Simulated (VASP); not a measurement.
The system is AlC3.

```
Al C
1.0
     3.20793    0.00000    0.00000
     0.00000    3.20793    0.00000
     0.00000    0.00000    3.20793
Al C
1 3
Cartesian
  0.0000 0.0000 0.0000
  0.0000 1.6040 1.6040
  1.6040 0.0000 1.6040
  1.6040 1.6040 0.0000
```

```yaml
Program: VASP 6.6.1
Task: relaxation of cell and atoms
Functional: PBE
Dispersion: D4
Potentials_or_basis: VASP PAW PBE potentials, release 64 (Al, C)
Cutoff: 600 eV
k_mesh: 8 × 8 × 8
Occupations: methfessel-paxton, width 0.15 eV
Spin: no spin polarisation
```

At the start: pressure 9.8 GPa; volume 8.25 Å³/atom.

Task: Where does the relaxation end?

Result: Over 3 steps the energy falls by 12.0 meV/atom and the volume is 8.50 Å³/atom (+3.0 %); space group Pm-3m (No. 221, to 0.1 Å) before and after.

Step by step:
| step | energy change (eV) | largest force (eV/Å) | pressure (GPa) | volume (Å³) |
| --- | --- | --- | --- | --- |
| 1 | 0.0000 | 0.0000 | 9.79 | 33.01 |
| 2 | 0.0352 | 0.0000 | -14.16 | 35.48 |
| 3 | -0.0482 | 0.0000 | -0.16 | 34.02 |

Final structure:
```yaml
crystal:
  lattice:
    - [3.24019, 0.00000, 0.00000]
    - [0.00000, 3.24019, 0.00000]
    - [0.00000, 0.00000, 3.24019]
  atoms:
    - { symbol: Al, position: [0.00000, 0.00000, 0.00000] }
    - { symbol: C, position: [0.00000, 0.50000, 0.50000] }
    - { symbol: C, position: [0.50000, 0.00000, 0.50000] }
    - { symbol: C, position: [0.50000, 0.50000, 0.00000] }
```

Caveat: an odd number of electrons without spin polarisation forces a metal; a magnetic or distorted state may lie lower.

Timing: the PBE+D4 cell relaxation behind this (4 atoms in its input) needed 31 s of wall time on one MPI rank of Intel Xeon 8481C. Command: `mpirun -np 1 vasp_std > vasp.out`. The host was shared, so the time is rough.
